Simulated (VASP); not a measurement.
# Sn8O15 (a cell with a defect) in VASP: further runs, part 2 of 2

VASP 6.6.1. Earlier steps stand in the parts before.

## 3. Single point, PBE

The input, INCAR:

```
SYSTEM = Sn8O15
PREC = Accurate ; ENCUT = 520
EDIFF = 1E-6 ; ISMEAR = 0
SIGMA = 0.01 ; LREAL = .FALSE.
LASPH = .TRUE. ; NELM = 120
ALGO = Normal ; ISIF = 2
LWAVE = .FALSE. ; LCHARG = .FALSE.
GGA = PE ; NELECT = 200.0
NBANDS = 118 ; GGA_COMPAT = .FALSE.
```

The input, KPOINTS:

```
Automatic mesh
0
Gamma
  1 1 1
  0.25 0.25 0.25
```

The input, POSCAR:

```
Sn8O15
1.0
    4.8274600300      4.8274600300      0.0000000000
   -4.8274600300      4.8274600300      0.0000000000
    0.0000000000      0.0000000000      6.4759066800
Sn O
8 15
Direct
   -0.0166384942      0.5006551472      0.2302864556
    0.5015446482      0.0000840628      0.2507355863
    0.0067100581      0.0005794652     -0.0011406357
    0.4839439218      0.5002436021     -0.0011050211
   -0.0183094383      0.5011124204      0.7669784452
    0.5025059169      0.0006565802      0.7475012635
    0.0040815235      0.0001030079      0.4991771891
    0.5336197356      0.5009620196      0.4992233580
    0.0134564826      0.8007569930      0.2513215595
    0.4944957375      0.3116359028      0.2562681104
    0.0050245099      0.2003683490      0.2518862676
    0.4839717221      0.6888188729      0.2563937863
    0.3116271114      0.0043329160     -0.0013172216
    0.7876802612      0.5063570623     -0.0006652237
    0.1837605247      0.4959021701     -0.0020453001
    0.6987648793     -0.0029854433     -0.0002454861
    0.0126515647      0.8011320804      0.7463508013
    0.4961242143      0.3114174803      0.7426011949
    0.0046370260      0.2003872614      0.7466238105
    0.4897487883      0.6894547081      0.7420220203
    0.3083750949      0.0055687860      0.4993166277
    0.8356377053      0.5040960800      0.4982377586
    0.6981440034     -0.0042511582      0.4986490689
```

Potentials or basis: VASP PAW PBE potentials, release 64 (Sn_d, O).

Command:

```console
> cat potpaw_PBE.64/Sn_d/POTCAR potpaw_PBE.64/O/POTCAR > POTCAR
> mpirun -np 1 vasp_std > vasp.out
```

OUTCAR:

```text
SYSTEM = Sn8O15
   PREC = Accurate
   ENCUT = 520
   EDIFF = 1E-6
   ISMEAR = 0
   LREAL = .FALSE.
   LASPH = .TRUE.
   NELM = 120
   ISIF = 2
   GGA = PE
   NELECT = 200.0

 ion  position               nearest neighbor table
   1  0.983  0.501  0.230-  14 2.01  22 2.01  15 2.03  11 2.06   9 2.06   5 3.00   5 3.48   8 3.53
                             4 3.72   3 3.73   4 3.73   3 3.73
   2  0.502  0.000  0.251-  21 2.08  13 2.08  23 2.09  16 2.11  10 2.13  12 2.13   6 3.22   6 3.26
                             3 3.75   7 3.76
   3  0.007  0.001  0.999-  13 2.08  16 2.10  19 2.13  17 2.13   9 2.13  11 2.13   7 3.24   7 3.24
                             5 3.73   1 3.73   1 3.73   5 3.74   2 3.75   6 3.76
   4  0.484  0.500  0.999-  15 2.05  14 2.07  18 2.10  20 2.11  12 2.11  10 2.11   8 3.25   8 3.26
                             5 3.72   1 3.72   1 3.73   5 3.74
   5  0.982  0.501  0.767-  14 2.00  22 2.01  15 2.04  19 2.06  17 2.06   1 3.00   1 3.48   8 3.52
                             4 3.72   3 3.73   3 3.74   4 3.74
   6  0.503  0.001  0.748-  21 2.08  13 2.08  23 2.09  16 2.11  18 2.12  20 2.13   2 3.22   2 3.26
                             3 3.76
   7  0.004  0.000  0.499-  21 2.08  23 2.09  17 2.10   9 2.11  11 2.11  19 2.11   3 3.24   3 3.24
                             2 3.76
   8  0.534  0.501  0.499-  10 2.05  20 2.05  18 2.06  12 2.06  22 2.06   4 3.25   4 3.26   5 3.52
                             1 3.53
   9  0.013  0.801  0.251-   1 2.06   7 2.11   3 2.13
  10  0.494  0.312  0.256-   8 2.05   4 2.11   2 2.13
  11  0.005  0.200  0.252-   1 2.06   7 2.11   3 2.13
  12  0.484  0.689  0.256-   8 2.06   4 2.11   2 2.13
  13  0.312  0.004  0.999-   3 2.08   6 2.08   2 2.08
  14  0.788  0.506  0.999-   5 2.00   1 2.01   4 2.07
  15  0.184  0.496  0.998-   1 2.03   5 2.04   4 2.05
  16  0.699  0.997  1.000-   3 2.10   2 2.11   6 2.11
  17  0.013  0.801  0.746-   5 2.06   7 2.10   3 2.13
  18  0.496  0.311  0.743-   8 2.06   4 2.10   6 2.12
  19  0.005  0.200  0.747-   5 2.06   7 2.11   3 2.13
  20  0.490  0.689  0.742-   8 2.05   4 2.11   6 2.13
  21  0.308  0.006  0.499-   7 2.08   2 2.08   6 2.08
  22  0.836  0.504  0.498-   5 2.01   1 2.01   8 2.06
  23  0.698  0.996  0.499-   7 2.09   2 2.09   6 2.09

  LATTYP: Found a simple tetragonal cell.
 ALAT       =     6.8270594462
 C/A-ratio  =     0.9485645659

  Lattice vectors:

 A1 = (   4.8274600300,   4.8274600300,   0.0000000000)
[... 181 lines left out ...]
 non-spin polarized calculation
 Gauss-broadening in eV      SIGMA  =   0.01
  energy-cutoff  :      520.00
  volume of cell :      301.83
 maximum number of plane-waves:      8114
 NGX is ok and might be reduce to    50

 number of electron     200.0000018 magnetization

 Free energy of the ion-electron system (eV)
  ---------------------------------------------------
  ext. energy  EPLUGINS =         0.00000000
  ---------------------------------------------------
  free energy    TOTEN  =      -153.85255729 eV

  energy without entropy =     -153.85255729  energy(sigma->0) =     -153.85255729

 E-fermi :   5.1640     XC(G=0): -10.6837

 val. band max:        5.1056524432   @ k =  -0.2500   0.2500   0.2500
 cond. band min:       7.0508007469   @ k =   0.2500  -0.2500   0.2500
 fundamental gap:      1.9451483038
 Fermi energy:         5.1639675876

 k-point     1 :       0.2500    0.2500    0.2500
  band No.  band energies     occupation
      1     -16.1919      2.00000
      2     -15.9206      2.00000
      3     -15.6120      2.00000
      4     -15.5224      2.00000
      5     -15.5095      2.00000
      6     -15.3904      2.00000
[... 449 lines left out ...]
    111      12.3209      0.00000
    112      12.7197      0.00000
 [bands above 112 left out]

------------------------ aborting loop because EDIFF is reached ----------------------------------------

  FORCE on cell =-STRESS in cart. coord.  units (eV):
  Direction    XX          YY          ZZ          XY          YZ          ZX
  --------------------------------------------------------------------------------------
  -------------------------------------------------------------------------------------
  Total      -23.7025016    -23.3306020    -15.3426112      5.3783477      0.0377383      0.0068862
  in kB     -125.8162731   -123.8421767    -81.4407777     28.5490396      0.2003204      0.0365529
  external PRESSURE =    -110.3664091 kB  Pullay stress =       0.0000000 kB

 VOLUME and BASIS-vectors are now :
 -----------------------------------------------------------------------------
  energy-cutoff  :      520.00
  volume of cell :      301.83
      direct lattice vectors                 reciprocal lattice vectors
     4.827460030  4.827460030  0.000000000     0.103574136  0.103574136  0.000000000
    -4.827460030  4.827460030  0.000000000    -0.103574136  0.103574136  0.000000000
     0.000000000  0.000000000  6.475906680     0.000000000  0.000000000  0.154418532

 POSITION                                       TOTAL-FORCE (eV/Angst)
 -----------------------------------------------------------------------------------
      2.33025      7.16403      1.49131        -0.014745      0.018314      0.019910
      2.42078      2.42159      1.62374        -0.017340      0.001633     -0.011419
      0.02960      0.03519      6.46852        -0.003366      0.017727      0.043921
     -0.07869      4.75113      6.46875         0.006661      0.004802      0.052744
      2.31997      7.15817      4.96688         0.013802     -0.000047      0.005851
      2.42266      2.42900      4.84075         0.006926     -0.025335      0.008855
[... 15 lines left out ...]
      1.60050      6.46751      3.22654         0.007990      0.003432      0.012002
     -1.43668      8.17720      3.22920         0.010751      0.022334      0.009142
 -----------------------------------------------------------------------------------
    total drift:                               -0.000618     -0.001725      0.000154

  FREE ENERGIE OF THE ION-ELECTRON SYSTEM (eV)
  ---------------------------------------------------
  free  energy   TOTEN  =      -153.8525572906 eV

  energy  without entropy=     -153.8525572906  energy(sigma->0) =     -153.85255729
```

OSZICAR:

```text
N       E                     dE             d eps       ncg     rms          rms(c)
DAV:   1     0.366015421201E+04    0.36602E+04   -0.84946E+04  1044   0.264E+03
DAV:   2     0.783348406714E+03   -0.28768E+04   -0.27552E+04   952   0.856E+02
DAV:   3    -0.702618511975E+02   -0.85361E+03   -0.81837E+03  1014   0.323E+02
DAV:   4    -0.172010600383E+03   -0.10175E+03   -0.99887E+02  1104   0.121E+02
DAV:   5    -0.176209877995E+03   -0.41993E+01   -0.41598E+01  1104   0.251E+01    0.294E+01
DAV:   6    -0.153478216549E+03    0.22732E+02   -0.83196E+01  1464   0.738E+01    0.105E+01
DAV:   7    -0.154034224708E+03   -0.55601E+00   -0.10596E+01  1056   0.103E+01    0.656E+00
DAV:   8    -0.153951820209E+03    0.82404E-01   -0.19910E+00  1280   0.770E+00    0.207E+00
DAV:   9    -0.153845020253E+03    0.10680E+00   -0.67702E-01  1312   0.582E+00    0.412E-01
DAV:  10    -0.153851137678E+03   -0.61174E-02   -0.62058E-02  1080   0.121E+00    0.320E-01
DAV:  11    -0.153852291405E+03   -0.11537E-02   -0.71905E-03  1368   0.404E-01    0.109E-01
DAV:  12    -0.153852468793E+03   -0.17739E-03   -0.98860E-04  1256   0.204E-01    0.327E-02
DAV:  13    -0.153852543458E+03   -0.74665E-04   -0.31789E-04  1160   0.978E-02    0.238E-02
DAV:  14    -0.153852552117E+03   -0.86582E-05   -0.43452E-05  1136   0.458E-02    0.948E-03
DAV:  15    -0.153852557559E+03   -0.54425E-05   -0.25454E-05  1088   0.239E-02    0.703E-03
DAV:  16    -0.153852557291E+03    0.26838E-06   -0.43032E-06   928   0.132E-02
   1 F= -.15385256E+03 E0= -.15385256E+03  d E =-.421452E-17
```

stdout:

```text
POSCAR found type information on POSCAR SnO
 POSCAR found :  2 types and      23 ions
 scaLAPACK will be used
 -----------------------------------------------------------------------------
|                                                                             |
|                                                                             |
|     You have a (more or less) 'large supercell' and for larger cells it     |
|     might be more efficient to use real-space projection operators.         |
|     Therefore, try LREAL= Auto in the INCAR file.                           |
|     Mind: For very accurate calculation, you might also keep the            |
|     reciprocal projection scheme (i.e. LREAL=.FALSE.).                      |
|                                                                             |
 -----------------------------------------------------------------------------

 LDA part: xc-table for (Slater+PW92), standard interpolation
 POSCAR, INCAR and KPOINTS ok, starting setup
 FFT: planning ... GRIDC
 FFT: planning ... GRID_SOFT
 FFT: planning ... GRID
 WAVECAR not read
 entering main loop
 the old and the new charge density differ
 old charge density:   202.00000 new  200.00000
    0.294E+01
```

It took 4.8 min on 1 thread of Intel Xeon 8481C, shared host; peak memory 0.38 GiB.

Results:

| Property | Result |
| --- | --- |
| Free energy | -153.8526 eV |
| Largest force | 0.066 eV/Å |

Forces in eV/Å, atoms in the order of the input:
```
Sn  -0.015  0.018  0.020
Sn  -0.017  0.002 -0.011
Sn  -0.003  0.018  0.044
Sn   0.007  0.005  0.053
Sn   0.014  0.000  0.006
Sn   0.007 -0.025  0.009
Sn  -0.020  0.016 -0.041
Sn  -0.015 -0.013 -0.053
O   -0.030 -0.010  0.005
O    0.026 -0.034 -0.031
O    0.046  0.006 -0.002
O   -0.002  0.062  0.023
O    0.007 -0.011  0.002
O   -0.020 -0.050  0.014
O    0.018  0.043 -0.021
O    0.001  0.016 -0.024
O    0.005 -0.031  0.015
O   -0.017 -0.011 -0.013
O    0.016  0.009 -0.037
O   -0.039 -0.020  0.002
O    0.013 -0.016  0.020
O    0.008  0.003  0.012
O    0.011  0.022  0.009
```

Caveat: the cell carries a net charge on a neutralising background, which shifts energy and pressure; the cell is charged against a uniform background, so pressure and absolute levels hang on convention; spin-orbit coupling is left out, which moves the levels of the heavy elements.
